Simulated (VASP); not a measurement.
# MoS2 in VASP: single point with PBEsol+D3(BJ)

Aim: the single point of MoS2 with PBEsol+D3(BJ).

All numbers are computed with VASP 6.6.1; they aren't measurements. Logs are shortened: lines on timing, memory, paths and dates and some standing lists are left out, and cuts for length are marked.

## (1) The cell of the first run

The cell holds a slab with vacuum, 12 atoms: a = 6.234 Å, b = 6.234 Å, c = 22.720 Å, α = 90.00°, β = 90.00°, γ = 120.00°.

## (2) Single point, PBEsol+D3(BJ)

INCAR

```
SYSTEM = MoS2
PREC = Accurate
ENCUT = 520
EDIFF = 1E-6
ISMEAR = 0
SIGMA = 0.04
LREAL = .False.
LASPH = .True.
NELM = 100
ALGO = Normal
ISIF = 2
LWAVE = .False.
LCHARG = .True.
LDIPOL = .True.
IDIPOL = 3
DIPOL = 0.5 0.5 0.401
GGA = PS
IVDW = 12
LELF = .True.
LVHAR = .True.
LVACPOTAV = .True.
NBANDS = 64
```

KPOINTS

```
Automatic mesh
0
Gamma
  6 6 1
  0 0 0
```

POSCAR

```
MoS2
1.0
    6.2337690016      0.0000000000      0.0000000000
   -3.1168845008      5.3986023167      0.0000000000
    0.0000000000      0.0000000000     22.7200000000
S Mo
8 4
Direct
    0.3333333333      0.1666666667      0.3323658345
    0.3334413510      0.6653754542      0.3323927457
    0.8321161252      0.1639765678      0.3323684518
    0.8348128429      0.6654614598      0.3323659640
    0.3331962715      0.1683052199      0.4698213015
    0.3334405875      0.6653653457      0.4705375275
    0.8304730668      0.1622785873      0.4698340001
    0.8365476296      0.6655182549      0.4698037129
    0.1653616744      0.3324278295      0.4012189519
    0.1685365718      0.8334158174      0.4012189124
    0.6667363489      0.3320225515      0.4011515853
    0.6663789865      0.8302757584      0.4012238575
```

Potentials or basis: VASP PAW PBE potentials, release 64 (S, Mo_sv).

The run is started by

```bash
> cat potpaw_PBE.64/S/POTCAR potpaw_PBE.64/Mo_sv/POTCAR > POTCAR
> mpirun -np 1 vasp_std > vasp.out
```

OUTCAR:

```text
SYSTEM = MoS2
   PREC = Accurate
   ENCUT = 520
   EDIFF = 1E-6
   ISMEAR = 0
   LREAL = .False.
   LASPH = .True.
   NELM = 100
   ISIF = 2
   GGA = PS
   IVDW = 12
 IVDW          = 12

 ion  position               nearest neighbor table
   1  0.333  0.167  0.332-  11 2.38  10 2.38   9 2.39
   2  0.333  0.665  0.332-  10 2.38   9 2.38  12 2.38
   3  0.832  0.164  0.332-  11 2.38   9 2.38  12 2.39
   4  0.835  0.665  0.332-  11 2.38  12 2.38  10 2.39
   5  0.333  0.168  0.470-   9 2.38  11 2.38  10 2.39
   6  0.333  0.665  0.471-  12 2.39   9 2.39  10 2.39
   7  0.830  0.162  0.470-  12 2.38  11 2.38   9 2.39
   8  0.837  0.666  0.470-  10 2.37  11 2.38  12 2.39
   9  0.165  0.332  0.401-   5 2.38   2 2.38   3 2.38   1 2.39   7 2.39   6 2.39  11 3.11  10 3.11
                            12 3.11  12 3.12  10 3.12  11 3.13
  10  0.169  0.833  0.401-   8 2.37   2 2.38   1 2.38   4 2.39   5 2.39   6 2.39  11 3.11   9 3.11
                            12 3.11  12 3.12   9 3.12  11 3.13
  11  0.667  0.332  0.401-   8 2.38   7 2.38   5 2.38   1 2.38   3 2.38   4 2.38  10 3.11   9 3.11
                            12 3.11  12 3.13   9 3.13  10 3.13
  12  0.666  0.830  0.401-   7 2.38   2 2.38   4 2.38   3 2.39   8 2.39   6 2.39  11 3.11  10 3.11
                             9 3.11   9 3.12  10 3.12  11 3.13

  LATTYP: Found a hexagonal cell.
 ALAT       =     6.2337690016
 C/A-ratio  =     3.6446650484

  Lattice vectors:

 A1 = (   6.2337690016,   0.0000000000,   0.0000000000)
 A2 = (  -3.1168845008,   5.3986023167,   0.0000000000)
 A3 = (   0.0000000000,   0.0000000000,  22.7200000000)

Analysis of symmetry for initial positions (statically):
=====================================================================
 Subroutine PRICEL returns:
 Original cell was already a primitive cell.

 Routine SETGRP: Setting up the symmetry group for a
 hexagonal supercell.

 Subroutine GETGRP returns: Found  1 space group operations
 (whereof  1 operations were pure point group operations)
 out of a pool of 24 trial point group operations.

The static configuration has the point symmetry C_1 .

Analysis of symmetry for dynamics (positions and initial velocities):
=====================================================================
 Subroutine PRICEL returns:
 Original cell was already a primitive cell.

 Routine SETGRP: Setting up the symmetry group for a
 hexagonal supercell.

 Subroutine GETGRP returns: Found  1 space group operations
 (whereof  1 operations were pure point group operations)
 out of a pool of 24 trial point group operations.

The dynamic configuration has the point symmetry C_1 .

 Subroutine INISYM returns: Found  1 space group operations
 (whereof  1 operations are pure point group operations),
 and found     1 'primitive' translations

----------------------------------------------------------------------------------------

                                     Primitive cell

  volume of cell :     764.6107

  direct lattice vectors                    reciprocal lattice vectors
     6.233769002  0.000000000  0.000000000     0.160416595  0.092616565  0.000000000
    -3.116884501  5.398602317  0.000000000     0.000000000  0.185233129  0.000000000
     0.000000000  0.000000000 22.720000000     0.000000000  0.000000000  0.044014085

  length of vectors
     6.233769002  6.233769002 22.720000000     0.185233129  0.185233129  0.044014085

  position of ions in fractional coordinates (direct lattice)
     0.333333333  0.166666667  0.332365835
     0.333441351  0.665375454  0.332392746
     0.832116125  0.163976568  0.332368452
     0.834812843  0.665461460  0.332365964
     0.333196272  0.168305220  0.469821301
     0.333440588  0.665365346  0.470537527
     0.830473067  0.162278587  0.469834000
     0.836547630  0.665518255  0.469803713
     0.165361674  0.332427829  0.401218952
     0.168536572  0.833415817  0.401218912
     0.666736349  0.332022552  0.401151585
     0.666378986  0.830275758  0.401223857

  ion indices of the primitive-cell ions
   primitive index   ion index
                 1           1
                 2           2
                 3           3
                 4           4
                 5           5
                 6           6
                 7           7
                 8           8
                 9           9
                10          10
                11          11
                12          12

----------------------------------------------------------------------------------------

 KPOINTS: Automatic mesh

Automatic generation of k-mesh.
 Grid dimensions read from file:
 generate k-points for:    6    6    1

 Generating k-lattice:

  Cartesian coordinates                     Fractional coordinates (reciprocal lattice)
     0.026736099  0.015436094  0.000000000     0.166666667 -0.000000000  0.000000000
     0.000000000  0.030872188  0.000000000     0.000000000  0.166666667  0.000000000
     0.000000000  0.000000000  0.044014085     0.000000000  0.000000000  1.000000000

  Length of vectors
     0.030872188  0.030872188  0.044014085

  Shift w.r.t. Gamma in fractional coordinates (k-lattice)
     0.000000000  0.000000000  0.000000000

 Subroutine IBZKPT returns following result:
 ===========================================

 Found     20 irreducible k-points:

 Following reciprocal coordinates:
            Coordinates               Weight
  0.000000  0.000000  0.000000      1.000000
  0.166667  0.000000  0.000000      2.000000
  0.000000  0.166667  0.000000      2.000000
 -0.166667  0.166667  0.000000      2.000000
  0.333333 -0.000000  0.000000      2.000000
  0.000000  0.333333  0.000000      2.000000
[... 12 lines left out ...]
  0.500000 -0.166667  0.000000      2.000000
  0.333333  0.333333  0.000000      2.000000
   k-points           NKPTS =     20   k-points in BZ     NKDIM =     20   number of bands    NBANDS=     64
   number of dos      NEDOS =    301   number of ions     NIONS =     12
   total plane-waves  NPLWV = 414720
   dimension x,y,z NGX =    48 NGY =   48 NGZ =  180
   dimension x,y,z NGXF=    96 NGYF=   96 NGZF=  360
   ions per type =               8   4
   NGX,Y,Z   is equivalent  to a cutoff of  12.80, 12.80, 13.17 a.u.
   NGXF,Y,Z  is equivalent  to a cutoff of  25.60, 25.60, 26.34 a.u.
 SYSTEM =  MoS2
   PREC   = accura    normal or accurate (medium, high low for compatibility)
   ISTART =      0    job   : 0-new  1-cont  2-samecut
   ICHARG =      2    charge: 1-file 2-atom 10-const
   ISPIN  =      1    spin polarized calculation?
   LNONCOLLINEAR =      F non collinear calculations
   LSORBIT =      F    spin-orbit coupling
   LASPH  =      T    aspherical Exc in radial PAW
   ENCUT  =  520.0 eV  38.22 Ry    6.18 a.u.  11.59 11.59 42.24*2*pi/ulx,y,z
   NELM   =    100;   NELMIN=  2; NELMDL= -5     # of ELM steps
   EDIFF  = 0.1E-05   stopping-criterion for ELM
   LREAL  =      F    real-space projection
[... 7 lines left out ...]
   TEBEG  =    0.0;   TEEND  =   0.0 temperature during run
   PSTRESS=    0.0 pullay stress
   NELECT =     104.0000    total number of electrons
   NUPDOWN=      -1.0000    fix difference up-down
   EMIN   =  10.00;   EMAX   =-10.00  energy-range for DOS
   EFERMI =   0.00;   METHOD = LEGACY
   ISMEAR =     0;   SIGMA  =   0.04  broadening in eV -4-tet -1-fermi 0-gaus
   EFERMI_NEDOS =   21; number of points for ismear=-14 and -15
   IALGO  =     38    algorithm
   IMIX   =      4    mixing-type and parameters
     AMIX     =   0.40;   BMIX     =  1.00
     AMIX_MAG =   1.60;   BMIX_MAG =  1.00
  volume/ion in A,a.u.               =      63.72       429.99
  Fermi-wavevector in a.u.,A,eV,Ry     =   0.841923  1.591004  9.644282  0.708835
  Thomas-Fermi vector in A             =   1.956546
   LORBIT       =      0    0 simple, 1 ext, 2 COOP (PROOUT), +10 PAW based schemes
   GGA     = PS    functional components
   LHFCALC =     F    Hartree Fock is set to
   AEXX    =    0.0000 exact exchange contribution
   IVDW    =    12    specifies the selected vdW correction
   LEPSILON=     F    determine dielectric tensor
   LRPA    =     F    only Hartree local field effects (RPA)
 non-spin polarized calculation
 Gauss-broadening in eV      SIGMA  =   0.04
  energy-cutoff  :      520.00
  volume of cell :      764.61
 maximum number of plane-waves:     20647
 NGX is ok and might be reduce to    48
   NGX = 23   NGY = 23   NGZ = 85

 dipolmoment           0.000000      0.000000     -0.000031 electrons x Angstroem

 number of electron     104.0000001 magnetization

 dipolmoment           0.000000      0.000000      0.000155 electrons x Angstroem

 Free energy of the ion-electron system (eV)
  ---------------------------------------------------
  ext. energy  EPLUGINS =         0.00000000
  ---------------------------------------------------
  free energy    TOTEN  =       -93.67145665 eV

  energy without entropy =      -93.67145665  energy(sigma->0) =      -93.67145665

 E-fermi :  -2.1839     XC(G=0):  -3.4516

 val. band max:       -2.3650862977   @ k =   0.3333   0.3333   0.0000
 cond. band min:      -0.4714010415   @ k =   0.3333   0.3333   0.0000
 fundamental gap:      1.8936852561
 Fermi energy:        -2.1839163357

 k-point     1 :       0.0000    0.0000    0.0000
  band No.  band energies     occupation
      1     -63.0470      2.00000
      2     -62.9974      2.00000
      3     -62.9974      2.00000
      4     -62.9954      2.00000
      5     -37.4481      2.00000
      6     -37.4481      2.00000
[... 56 lines left out ...]
     63       1.6122      0.00000
     64       1.6166      0.00000

 k-point     2 :       0.1667    0.0000    0.0000
  band No.  band energies     occupation
      1     -63.0437      2.00000
      2     -63.0003      2.00000
      3     -62.9974      2.00000
      4     -62.9958      2.00000
      5     -37.4316      2.00000
      6     -37.4303      2.00000
[... 1262 lines left out ...]
     63       0.6542      0.00000
     64       1.4089      0.00000

------------------------ aborting loop because EDIFF is reached ----------------------------------------

 vacuum level on the upper side and lower side of the slab       (xc-potential included)        -0.139        -0.135

 Edisp (eV)   -3.00119

 E8    (eV) :    -1.9673

  FORCE on cell =-STRESS in cart. coord.  units (eV):
  Direction    XX          YY          ZZ          XY          YZ          ZX
  --------------------------------------------------------------------------------------
  -------------------------------------------------------------------------------------
  Total       0.02504     0.02526     0.04803     0.00017     0.00094     0.00384
  in kB       0.05247     0.05294     0.10064     0.00035     0.00198     0.00806
  external pressure =        0.07 kB  Pullay stress =        0.00 kB

 VOLUME and BASIS-vectors are now :
 -----------------------------------------------------------------------------
  energy-cutoff  :      520.00
  volume of cell :      764.61
      direct lattice vectors                 reciprocal lattice vectors
     6.233769002  0.000000000  0.000000000     0.160416595  0.092616565  0.000000000
    -3.116884501  5.398602317  0.000000000     0.000000000  0.185233129  0.000000000
     0.000000000  0.000000000 22.720000000     0.000000000  0.000000000  0.044014085

 POSITION                                       TOTAL-FORCE (eV/Angst)
 -----------------------------------------------------------------------------------
      1.55844      0.89977      7.55135        -0.002414     -0.005206     -0.004194
      0.00470      3.59210      7.55196         0.000020     -0.000234     -0.011954
      4.67612      0.88524      7.55141         0.005035      0.001379     -0.004340
      3.12986      3.59256      7.55135        -0.003645      0.003337     -0.003796
      1.55248      0.90861     10.67434         0.081702     -0.098027      0.068966
      0.00472      3.59204     10.69061        -0.001043      0.000321     -0.130879
      4.67117      0.87608     10.67463         0.045988      0.116156      0.065537
      3.14050      3.59287     10.67394        -0.125313     -0.018480      0.074872
     -0.00531      1.79465      9.11569         0.037514     -0.007989     -0.006661
     -1.54704      4.49928      9.11569        -0.025602     -0.028092     -0.008767
      3.12140      1.79246      9.11416         0.000227     -0.000296     -0.029909
      1.56618      4.48233      9.11581        -0.012469      0.037132     -0.008875
 -----------------------------------------------------------------------------------
    total drift:                               -0.000356      0.000558      0.000138

  FREE ENERGIE OF THE ION-ELECTRON SYSTEM (eV)
  ---------------------------------------------------
  free  energy   TOTEN  =       -96.6726461098 eV

  energy  without entropy=      -96.6726461098  energy(sigma->0) =      -96.67264611

 vacuum level on the upper side and lower side of the slab         3.545         3.544
```

Wall time 24 min (1 thread of AMD EPYC 9R45 (Zen 5), shared host); peak memory 1.2 GiB.

What came out:

```yaml
Free_energy: -96.6726 eV
Largest_force: 0.147 eV/Å
Band_gap_on_the_k_mesh: 1.89 eV
Dispersion_energy_per_atom: -0.250 eV
Ionisation_potential_of_the_upper_face: 5.91 eV
```

Forces in eV/Å, atoms in the order of the input:
```
S   -0.002 -0.005 -0.004
S    0.000  0.000 -0.012
S    0.005  0.001 -0.004
S   -0.004  0.003 -0.004
S    0.082 -0.098  0.069
S   -0.001  0.000 -0.131
S    0.046  0.116  0.066
S   -0.125 -0.018  0.075
Mo   0.038 -0.008 -0.007
Mo  -0.026 -0.028 -0.009
Mo   0.000  0.000 -0.030
Mo  -0.012  0.037 -0.009
```

Levels at points of the mesh, in eV from the valence-band top:
| k point | band 49 | band 50 | band 51 | band 52 | band 53 | band 54 | band 55 | band 56 |
| --- | --- | --- | --- | --- | --- | --- | --- | --- |
| (0.00, 0.00, 0.00) | -0.69 | -0.68 | -0.67 | -0.17 | 2.49 | 2.49 | 2.50 | 2.95 |
| (0.50, 0.00, 0.00) | -0.83 | -0.82 | -0.53 | -0.51 | 2.18 | 2.19 | 2.29 | 2.31 |
| (0.00, 0.50, 0.00) | -0.83 | -0.82 | -0.53 | -0.51 | 2.18 | 2.19 | 2.29 | 2.31 |
| (0.50, 0.50, 0.00) | -0.83 | -0.82 | -0.53 | -0.51 | 2.17 | 2.19 | 2.29 | 2.31 |

Caveat: the PAW data sets were made with another functional, which shifts forces and pressure a little.
